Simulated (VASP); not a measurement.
# Fe2O3 (R-3c) in VASP: single point with PBE

Aim: the single point of Fe2O3 with PBE.

All numbers are computed with VASP 6.6.1; they aren't measurements. Logs are shortened: lines on timing, memory, paths and dates and some standing lists are left out, and cuts for length are marked.

### 1 The cell of the first run

The structure is trigonal, space group R-3c (No. 167). Conventional cell: a = 4.773 Å, b = 4.773 Å, c = 13.304 Å, α = 90.00°, β = 90.00°, γ = 120.00°. Fe (site symmetry 3) has 6 O at 1.89 to 1.96 Å and 1 Fe at 2.54 Å within 2.6 Å. Within 2.9 Å of O (site symmetry 2) lie 4 Fe at 1.89 to 1.96 Å and 12 O at 2.59 to 2.84 Å.

### 2 Single point, PBE

File INCAR:

```
SYSTEM = Fe2O3
ALGO = Normal
EDIFF = 1E-6
ENCUT = 600
GGA = PE
GGA_COMPAT = .FALSE.
ISIF = 2
ISMEAR = 0
LASPH = .TRUE.
LCHARG = .FALSE.
LREAL = .FALSE.
LWAVE = .FALSE.
NBANDS = 45
NELM = 120
PREC = Accurate
SIGMA = 0.05
```

File KPOINTS:

```
k-points
0
G
  6 6 6
  0 0 0
```

File POSCAR:

```
Fe2O3
1.0
    2.3865028372      1.3778480555      4.4345385950
   -2.3865028372      1.3778480555      4.4345385950
    0.0000000000     -2.7556961109      4.4345385950
Fe O
4 6
Direct
    0.3454541921      0.3454541921      0.3454541921
    0.1545458079      0.1545458079      0.1545458079
    0.6545458079      0.6545458079      0.6545458079
    0.8454541921      0.8454541921      0.8454541921
    0.5632180980      0.9367819020      0.2500000000
    0.2500000000      0.5632180980      0.9367819020
    0.9367819020      0.2500000000      0.5632180980
    0.4367819020      0.0632180980      0.7500000000
    0.7500000000      0.4367819020      0.0632180980
    0.0632180980      0.7500000000      0.4367819020
```

Potentials or basis: VASP PAW PBE potentials, release 64 (Fe, O).

Command:

```bash
$ cat potpaw_PBE.64/Fe/POTCAR potpaw_PBE.64/O/POTCAR > POTCAR
$ mpirun -np 1 vasp_std > vasp.out
```

OUTCAR:

```text
SYSTEM = Fe2O3
   EDIFF = 1E-6
   ENCUT = 600
   GGA = PE
   ISIF = 2
   ISMEAR = 0
   LASPH = .TRUE.
   LREAL = .FALSE.
   NELM = 120
   PREC = Accurate

 ion  position               nearest neighbor table
   1  0.345  0.345  0.345-   8 1.89   9 1.89  10 1.89   6 1.96   7 1.96   5 1.96   2 2.54   3 2.77
                             3 2.77   3 2.77
   2  0.155  0.155  0.155-   8 1.89  10 1.89   9 1.89   7 1.96   6 1.96   5 1.96   1 2.54   4 2.77
                             4 2.77   4 2.77
   3  0.655  0.655  0.655-   5 1.89   6 1.89   7 1.89   9 1.96  10 1.96   8 1.96   4 2.54   1 2.77
                             1 2.77   1 2.77
   4  0.845  0.845  0.845-   5 1.89   7 1.89   6 1.89  10 1.96   9 1.96   8 1.96   3 2.54   2 2.77
                             2 2.77   2 2.77
   5  0.563  0.937  0.250-   3 1.89   4 1.89   1 1.96   2 1.96
   6  0.250  0.563  0.937-   3 1.89   4 1.89   1 1.96   2 1.96
   7  0.937  0.250  0.563-   4 1.89   3 1.89   2 1.96   1 1.96
   8  0.437  0.063  0.750-   1 1.89   2 1.89   3 1.96   4 1.96
   9  0.750  0.437  0.063-   1 1.89   2 1.89   3 1.96   4 1.96
  10  0.063  0.750  0.437-   2 1.89   1 1.89   4 1.96   3 1.96

  LATTYP: Found a trigonal (rhomboedric) cell.
 ALAT       =     5.2210146147
 COS(alpha) =     0.5821272147

  Lattice vectors:

 A1 = (   2.3865028372,   1.3778480555,   4.4345385950)
 A2 = (  -2.3865028372,   1.3778480555,   4.4345385950)
 A3 = (   0.0000000000,  -2.7556961109,   4.4345385950)

Analysis of symmetry for initial positions (statically):
=====================================================================
 Subroutine PRICEL returns:
 Original cell was already a primitive cell.

 Routine SETGRP: Setting up the symmetry group for a
 trigonal (rhombohedral) supercell.

 Subroutine GETGRP returns: Found 12 space group operations
 (whereof  6 operations were pure point group operations)
 out of a pool of 12 trial point group operations.

The static configuration has the point symmetry S_6 .
 The point group associated with its full space group is D_3d.

Analysis of symmetry for dynamics (positions and initial velocities):
=====================================================================
 Subroutine PRICEL returns:
 Original cell was already a primitive cell.

[... 128 lines left out ...]
   IBRION =     -1    ionic relax: 0-MD 1-quasi-New 2-CG
   NFREE  =      0    steps in history (QN), initial steepest desc. (CG)
   ISIF   =      2    stress and relaxation
   ISYM   =      2    0-nonsym 1-usesym 2-fastsym
   POTIM  = 0.5000    time-step for ionic-motion
   TEBEG  =    0.0;   TEEND  =   0.0 temperature during run
   PSTRESS=    0.0 pullay stress
   NELECT =      68.0000    total number of electrons
   NUPDOWN=      -1.0000    fix difference up-down
   EMIN   =  10.00;   EMAX   =-10.00  energy-range for DOS
   EFERMI =   0.00;   METHOD = LEGACY
   ISMEAR =     0;   SIGMA  =   0.05  broadening in eV -4-tet -1-fermi 0-gaus
   EFERMI_NEDOS =   21; number of points for ismear=-14 and -15
   IALGO  =     38    algorithm
   IMIX   =      4    mixing-type and parameters
     AMIX     =   0.40;   BMIX     =  1.00
     AMIX_MAG =   1.60;   BMIX_MAG =  1.00
  volume/ion in A,a.u.               =       8.75        59.04
  Fermi-wavevector in a.u.,A,eV,Ry     =   1.505186  2.844389 30.825150  2.265585
  Thomas-Fermi vector in A             =   2.616068
   LORBIT       =      0    0 simple, 1 ext, 2 COOP (PROOUT), +10 PAW based schemes
   GGA     = PE    functional components
   LHFCALC =     F    Hartree Fock is set to
   AEXX    =    0.0000 exact exchange contribution
   IVDW    =     0    specifies the selected vdW correction
   LEPSILON=     F    determine dielectric tensor
   LRPA    =     F    only Hartree local field effects (RPA)
 non-spin polarized calculation
 Gauss-broadening in eV      SIGMA  =   0.05
  energy-cutoff  :      600.00
  volume of cell :       87.49
 maximum number of plane-waves:      2951
 NGX is ok and might be reduce to    42

 number of electron      68.0000005 magnetization

 Free energy of the ion-electron system (eV)
  ---------------------------------------------------
  ext. energy  EPLUGINS =         0.00000000
  ---------------------------------------------------
  free energy    TOTEN  =       -74.00348073 eV

  energy without entropy =      -73.98091040  energy(sigma->0) =      -73.99219556

 E-fermi :   5.3105     XC(G=0): -12.4392

 val. band max:        5.3104340060   @ k =   0.5000   0.1667   0.0000
 cond. band min:       5.3224332635   @ k =   0.5000   0.3333   0.0000
 fundamental gap:      0.0119992576
 Fermi energy:         5.3105387990

 k-point     1 :       0.0000    0.0000    0.0000
  band No.  band energies     occupation
      1     -15.5780      2.00000
      2     -13.6993      2.00000
      3     -13.6704      2.00000
      4     -13.6704      2.00000
      5     -13.5262      2.00000
      6     -13.5262      2.00000
[... 1141 lines left out ...]
     44       8.0551      0.00000
     45      14.9726      0.00000

 [... further k-points ...]

------------------------ aborting loop because EDIFF is reached ----------------------------------------

  FORCE on cell =-STRESS in cart. coord.  units (eV):
  Direction    XX          YY          ZZ          XY          YZ          ZX
  --------------------------------------------------------------------------------------
  -------------------------------------------------------------------------------------
  Total       -0.4639424     -0.4639424      0.0210001      0.0000000      0.0000000      0.0000000
  in kB       -8.4959452     -8.4959452      0.3845640      0.0000000      0.0000000      0.0000000
  external PRESSURE =      -5.5357755 kB  Pullay stress =       0.0000000 kB

 VOLUME and BASIS-vectors are now :
 -----------------------------------------------------------------------------
  energy-cutoff  :      600.00
  volume of cell :       87.49
      direct lattice vectors                 reciprocal lattice vectors
     2.386502837  1.377848055  4.434538595     0.209511588  0.120961572  0.075167535
    -2.386502837  1.377848055  4.434538595    -0.209511588  0.120961572  0.075167535
     0.000000000 -2.755696111  4.434538595     0.000000000 -0.241923144  0.075167535

 POSITION                                       TOTAL-FORCE (eV/Angst)
 -----------------------------------------------------------------------------------
      0.00000      0.00000      4.59579         0.000000      0.000000      0.199906
      0.00000      0.00000      2.05602         0.000000     -0.000000     -0.199906
      0.00000      0.00000      8.70783         0.000000     -0.000000     -0.199906
      0.00000      0.00000     11.24760         0.000000      0.000000      0.199906
     -0.89151      1.37785      7.76044         0.242602      0.000000      0.000000
     -0.74750     -1.46100      7.76044        -0.121301      0.210100      0.000000
      1.63901      0.08315      7.76044        -0.121301     -0.210100      0.000000
      0.89151     -1.37785      5.54317        -0.242602      0.000000      0.000000
      0.74750      1.46100      5.54317         0.121301     -0.210100      0.000000
     -1.63901     -0.08315      5.54317         0.121301      0.210100      0.000000
 -----------------------------------------------------------------------------------
    total drift:                               -0.000000      0.000000      0.000000

  FREE ENERGIE OF THE ION-ELECTRON SYSTEM (eV)
  ---------------------------------------------------
  free  energy   TOTEN  =       -74.0034807291 eV

  energy  without entropy=      -73.9809103979  energy(sigma->0) =      -73.99219556
```

Wall time 3.6 min (1 thread of Intel Xeon (Emerald Rapids), shared host); peak memory 0.32 GiB.

Results:

| Property | Result |
| --- | --- |
| Free energy | -74.0035 eV |
| Pressure | -0.6 GPa |
| Largest force | 0.243 eV/Å |
| Band gap on the k mesh | zero (bands 34 and 35 overlap by 0.36 eV) |

Forces in eV/Å, atoms in the order of the input:
```
Fe   0.000  0.000  0.200
Fe   0.000  0.000 -0.200
Fe   0.000  0.000 -0.200
Fe   0.000  0.000  0.200
O    0.243  0.000  0.000
O   -0.121  0.210  0.000
O   -0.121 -0.210  0.000
O   -0.243  0.000  0.000
O    0.121 -0.210  0.000
O    0.121  0.210  0.000
```

Caveat: the run has no spin polarisation; semilocal functionals often make such compounds metallic where correlation or magnetic order opens a gap, which also shifts bond lengths.
